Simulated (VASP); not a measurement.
# TiS2 in VASP: single point with PBE+D3(BJ)

Aim: the single point of TiS2 with PBE+D3(BJ).

All numbers are computed with VASP 6.6.1; they aren't measurements. Logs are shortened: lines on timing, memory, paths and dates and some standing lists are left out, and cuts for length are marked.

## 1. The cell of the first run

The cell holds a slab with vacuum, 3 atoms: a = 3.330 Å, b = 3.330 Å, c = 25.660 Å, α = 90.00°, β = 90.00°, γ = 120.00°.

## 2. Single point, PBE+D3(BJ)

Input file INCAR:

```
ALGO = Normal
DIPOL = 0.5 0.5 0.362
EDIFF = 1E-6
ENCUT = 400
GGA = PE
GGA_COMPAT = F
IDIPOL = 3
ISIF = 2
ISMEAR = 0
IVDW = 12
LASPH = T
LCHARG = F
LDIPOL = T
LREAL = F
LWAVE = F
NBANDS = 19
NELM = 120
NELMDL = -8
PREC = Accurate
SIGMA = 0.04
```

Input file KPOINTS:

```
k-points
0
Gamma
  12 12 1
```

Input file POSCAR:

```
TiS2
1.0
    3.3300418772      0.0000000000      0.0000000000
   -1.6650209386      2.8839008613      0.0000000000
    0.0000000000      0.0000000000     25.6600000000
S Ti
2 1
Direct
    0.3333333333      0.6666666667      0.3052624079
    0.6666666667      0.3333333333      0.4179491782
    0.0000000000      0.0000000000      0.3615816079
```

Potentials or basis: VASP PAW PBE potentials, release 64 (S, Ti_sv).

On the command line:

```bash
$ cat potpaw_PBE.64/S/POTCAR potpaw_PBE.64/Ti_sv/POTCAR > POTCAR
$ mpirun -np 1 vasp_std > vasp.out
```

OUTCAR:

```text
EDIFF = 1E-6
   ENCUT = 400
   GGA = PE
   ISIF = 2
   ISMEAR = 0
   IVDW = 12
   LASPH = T
   LREAL = F
   NELM = 120
   NELMDL = -8
   PREC = Accurate
 IVDW          = 12

 ion  position               nearest neighbor table
   1  0.333  0.667  0.305-   3 2.41   3 2.41   3 2.41
   2  0.667  0.333  0.418-   3 2.41   3 2.41   3 2.41
   3  0.000  0.000  0.362-   1 2.41   1 2.41   1 2.41   2 2.41   2 2.41   2 2.41

  LATTYP: Found a hexagonal cell.
 ALAT       =     3.3300418772
 C/A-ratio  =     7.7056088020

  Lattice vectors:

 A1 = (   3.3300418772,   0.0000000000,   0.0000000000)
 A2 = (  -1.6650209386,   2.8839008613,   0.0000000000)
 A3 = (   0.0000000000,   0.0000000000,  25.6600000000)

Analysis of symmetry for initial positions (statically):
=====================================================================
 Subroutine PRICEL returns:
 Original cell was already a primitive cell.

 Routine SETGRP: Setting up the symmetry group for a
 hexagonal supercell.

 Subroutine GETGRP returns: Found  6 space group operations
 (whereof  6 operations were pure point group operations)
 out of a pool of 24 trial point group operations.

The static configuration has the point symmetry C_3v.

Analysis of symmetry for dynamics (positions and initial velocities):
=====================================================================
 Subroutine PRICEL returns:
 Original cell was already a primitive cell.

 Routine SETGRP: Setting up the symmetry group for a
 hexagonal supercell.

 Subroutine GETGRP returns: Found  6 space group operations
 (whereof  6 operations were pure point group operations)
 out of a pool of 24 trial point group operations.

The dynamic configuration has the point symmetry C_3v.

 Subroutine INISYM returns: Found  6 space group operations
 (whereof  6 operations are pure point group operations),
 and found     1 'primitive' translations

----------------------------------------------------------------------------------------

                                     Primitive cell

  volume of cell :     246.4261

  direct lattice vectors                    reciprocal lattice vectors
     3.330041877  0.000000000  0.000000000     0.300296524  0.173376279  0.000000000
    -1.665020939  2.883900861  0.000000000     0.000000000  0.346752558  0.000000000
     0.000000000  0.000000000 25.660000000     0.000000000  0.000000000  0.038971161

  length of vectors
     3.330041877  3.330041877 25.660000000     0.346752558  0.346752558  0.038971161

  position of ions in fractional coordinates (direct lattice)
     0.333333333  0.666666667  0.305262408
     0.666666667  0.333333333  0.417949178
     0.000000000  0.000000000  0.361581608

  ion indices of the primitive-cell ions
   primitive index   ion index
                 1           1
                 2           2
                 3           3

----------------------------------------------------------------------------------------

 KPOINTS: k-points

Automatic generation of k-mesh.
 Grid dimensions read from file:
 generate k-points for:   12   12    1

 Generating k-lattice:

  Cartesian coordinates                     Fractional coordinates (reciprocal lattice)
     0.025024710  0.014448023  0.000000000     0.083333333  0.000000000  0.000000000
     0.000000000  0.028896046  0.000000000     0.000000000  0.083333333  0.000000000
     0.000000000  0.000000000  0.038971161     0.000000000  0.000000000  1.000000000

  Length of vectors
     0.028896046  0.028896046  0.038971161

  Shift w.r.t. Gamma in fractional coordinates (k-lattice)
     0.000000000  0.000000000  0.000000000

 Subroutine IBZKPT returns following result:
 ===========================================

 Found     19 irreducible k-points:

 Following reciprocal coordinates:
            Coordinates               Weight
  0.000000  0.000000  0.000000      1.000000
  0.083333  0.000000  0.000000      6.000000
  0.166667  0.000000  0.000000      6.000000
  0.250000  0.000000  0.000000      6.000000
  0.333333  0.000000  0.000000      6.000000
  0.416667  0.000000  0.000000      6.000000
[... 11 lines left out ...]
  0.333333  0.250000  0.000000     12.000000
  0.333333  0.333333  0.000000      2.000000
   k-points           NKPTS =     19   k-points in BZ     NKDIM =     19   number of bands    NBANDS=     19
   number of dos      NEDOS =    301   number of ions     NIONS =      3
   total plane-waves  NPLWV =  96768
   dimension x,y,z NGX =    24 NGY =   24 NGZ =  168
   dimension x,y,z NGXF=    48 NGYF=   48 NGZF=  336
   ions per type =               2   1
   NGX,Y,Z   is equivalent  to a cutoff of  11.98, 11.98, 10.88 a.u.
   NGXF,Y,Z  is equivalent  to a cutoff of  23.96, 23.96, 21.77 a.u.
 SYSTEM =  unknown system
   PREC   = accura    normal or accurate (medium, high low for compatibility)
   ISTART =      0    job   : 0-new  1-cont  2-samecut
   ICHARG =      2    charge: 1-file 2-atom 10-const
   ISPIN  =      1    spin polarized calculation?
   LNONCOLLINEAR =      F non collinear calculations
   LSORBIT =      F    spin-orbit coupling
   LASPH  =      T    aspherical Exc in radial PAW
   ENCUT  =  400.0 eV  29.40 Ry    5.42 a.u.   5.43  5.43 41.84*2*pi/ulx,y,z
   NELM   =    120;   NELMIN=  2; NELMDL= -8     # of ELM steps
   EDIFF  = 0.1E-05   stopping-criterion for ELM
   LREAL  =      F    real-space projection
   EDIFFG = 0.1E-04   stopping-criterion for IOM
   NSW    =      0    number of steps for IOM
   IBRION =     -1    ionic relax: 0-MD 1-quasi-New 2-CG
   NFREE  =      0    steps in history (QN), initial steepest desc. (CG)
   ISIF   =      2    stress and relaxation
   ISYM   =      2    0-nonsym 1-usesym 2-fastsym
   POTIM  = 0.5000    time-step for ionic-motion
   TEBEG  =    0.0;   TEEND  =   0.0 temperature during run
   PSTRESS=    0.0 pullay stress
   NELECT =      24.0000    total number of electrons
   NUPDOWN=      -1.0000    fix difference up-down
   EMIN   =  10.00;   EMAX   =-10.00  energy-range for DOS
   EFERMI =   0.00;   METHOD = LEGACY
   ISMEAR =     0;   SIGMA  =   0.04  broadening in eV -4-tet -1-fermi 0-gaus
   EFERMI_NEDOS =   21; number of points for ismear=-14 and -15
   IALGO  =     38    algorithm
   IMIX   =      4    mixing-type and parameters
     AMIX     =   0.40;   BMIX     =  1.00
     AMIX_MAG =   1.60;   BMIX_MAG =  1.00
  volume/ion in A,a.u.               =      82.14       554.32
  Fermi-wavevector in a.u.,A,eV,Ry     =   0.753210  1.423361  7.718939  0.567326
  Thomas-Fermi vector in A             =   1.850598
   LORBIT       =      0    0 simple, 1 ext, 2 COOP (PROOUT), +10 PAW based schemes
   GGA     = PE    functional components
   LHFCALC =     F    Hartree Fock is set to
   AEXX    =    0.0000 exact exchange contribution
   IVDW    =    12    specifies the selected vdW correction
   LEPSILON=     F    determine dielectric tensor
   LRPA    =     F    only Hartree local field effects (RPA)
 non-spin polarized calculation
 Gauss-broadening in eV      SIGMA  =   0.04
  energy-cutoff  :      400.00
  volume of cell :      246.43
 maximum number of plane-waves:      4551
 NGX is ok and might be reduce to    24
   NGX = 11   NGY = 11   NGZ = 83

 dipolmoment           0.000000      0.000000     -0.000002 electrons x Angstroem

 number of electron      24.0000001 magnetization

 dipolmoment           0.000000      0.000000      0.000174 electrons x Angstroem

 Free energy of the ion-electron system (eV)
  ---------------------------------------------------
  ext. energy  EPLUGINS =         0.00000000
  ---------------------------------------------------
  free energy    TOTEN  =       -19.91368421 eV

  energy without entropy =      -19.91298386  energy(sigma->0) =      -19.91333403

 E-fermi :  -3.1272     XC(G=0):  -2.7193

 val. band max:       -3.1321250894   @ k =   0.5000   0.0000   0.0000
 cond. band min:      -3.0802331998   @ k =   0.4167   0.0000   0.0000
 fundamental gap:      0.0518918896
 Fermi energy:        -3.1271647427

 k-point     1 :       0.0000    0.0000    0.0000
  band No.  band energies     occupation
      1     -60.6565      2.00000
      2     -36.9030      2.00000
      3     -36.8393      2.00000
      4     -36.8393      2.00000
      5     -16.8198      2.00000
      6     -15.6294      2.00000
[... 11 lines left out ...]
     18       2.0801      0.00000
     19       2.2588      0.00000

 k-point     2 :       0.0833    0.0000    0.0000
  band No.  band energies     occupation
      1     -60.6554      2.00000
      2     -36.9008      2.00000
      3     -36.8504      2.00000
      4     -36.8418      2.00000
      5     -16.7322      2.00000
      6     -15.5962      2.00000
[... 11 lines left out ...]
     18       2.2288      0.00000
     19       2.3887      0.00000

 k-point     3 :       0.1667    0.0000    0.0000
  band No.  band energies     occupation
      1     -60.6523      2.00000
      2     -36.8947      2.00000
      3     -36.8806      2.00000
      4     -36.8486      2.00000
      5     -16.4815      2.00000
      6     -15.5032      2.00000
[... 11 lines left out ...]
     18       2.6180      0.00000
     19       2.7626      0.00000

 k-point     4 :       0.2500    0.0000    0.0000
  band No.  band energies     occupation
      1     -60.6482      2.00000
      2     -36.9220      2.00000
      3     -36.8861      2.00000
      4     -36.8580      2.00000
      5     -16.1068      2.00000
      6     -15.3688      2.00000
[... 297 lines left out ...]
     18       4.3747      0.00000
     19       4.6011      0.00000

 k-point    18 :       0.3333    0.2500    0.0000
  band No.  band energies     occupation
      1     -60.6382      2.00000
      2     -36.9730      2.00000
      3     -36.9255      2.00000
      4     -36.8663      2.00000
      5     -15.0388      2.00000
      6     -14.9791      2.00000
[... 11 lines left out ...]
     18       4.4908      0.00000
     19       4.7332      0.00000

 k-point    19 :       0.3333    0.3333    0.0000
  band No.  band energies     occupation
      1     -60.6376      2.00000
      2     -36.9527      2.00000
      3     -36.9526      2.00000
      4     -36.8653      2.00000
      5     -14.9642      2.00000
      6     -14.9604      2.00000
[... 11 lines left out ...]
     18       4.5430      0.00000
     19       5.2208      0.00000

------------------------ aborting loop because EDIFF is reached ----------------------------------------

 vacuum level on the upper side and lower side of the slab       (xc-potential included)        -0.006        -0.009

 Edisp (eV)   -0.85096

 E8    (eV) :    -0.3700

  FORCE on cell =-STRESS in cart. coord.  units (eV):
  Direction    XX          YY          ZZ          XY          YZ          ZX
  --------------------------------------------------------------------------------------
  -------------------------------------------------------------------------------------
  Total       0.67587     0.67587     0.01095    -0.00000     0.00000     0.00000
  in kB       4.39429     4.39429     0.07120    -0.00000     0.00000     0.00000
  external pressure =        2.95 kB  Pullay stress =        0.00 kB

 VOLUME and BASIS-vectors are now :
 -----------------------------------------------------------------------------
  energy-cutoff  :      400.00
  volume of cell :      246.43
      direct lattice vectors                 reciprocal lattice vectors
     3.330041877  0.000000000  0.000000000     0.300296524  0.173376279  0.000000000
    -1.665020939  2.883900861  0.000000000     0.000000000  0.346752558  0.000000000
     0.000000000  0.000000000 25.660000000     0.000000000  0.000000000  0.038971161

 POSITION                                       TOTAL-FORCE (eV/Angst)
 -----------------------------------------------------------------------------------
     -0.00000      1.92260      7.83303        -0.000000     -0.000000     -0.044418
      1.66502      0.96130     10.72458         0.000000      0.000000      0.034560
      0.00000      0.00000      9.27818        -0.000000     -0.000000      0.009858
 -----------------------------------------------------------------------------------
    total drift:                               -0.000000     -0.000000      0.000050

  FREE ENERGIE OF THE ION-ELECTRON SYSTEM (eV)
  ---------------------------------------------------
  free  energy   TOTEN  =       -20.7646435983 eV

  energy  without entropy=      -20.7639432476  energy(sigma->0) =      -20.76429342

 vacuum level on the upper side and lower side of the slab         2.579         2.576
```

Wall time 1.8 min (1 thread of Intel Xeon 8481C, shared host); peak memory 0.32 GiB.

Results:

| Item | Value |
| --- | --- |
| Free energy | -20.7646 eV |
| Largest force | 0.044 eV/Å |
| Band gap on the k mesh | zero (bands 12 and 13 overlap by 0.22 eV) |
| Dispersion energy per atom | -0.284 eV |

Forces in eV/Å, atoms in the order of the input:
```
S    0.000  0.000 -0.044
S    0.000  0.000  0.035
Ti   0.000  0.000  0.010
```

The gap in the log of VASP goes by the Fermi energy; the results here count the filled bands.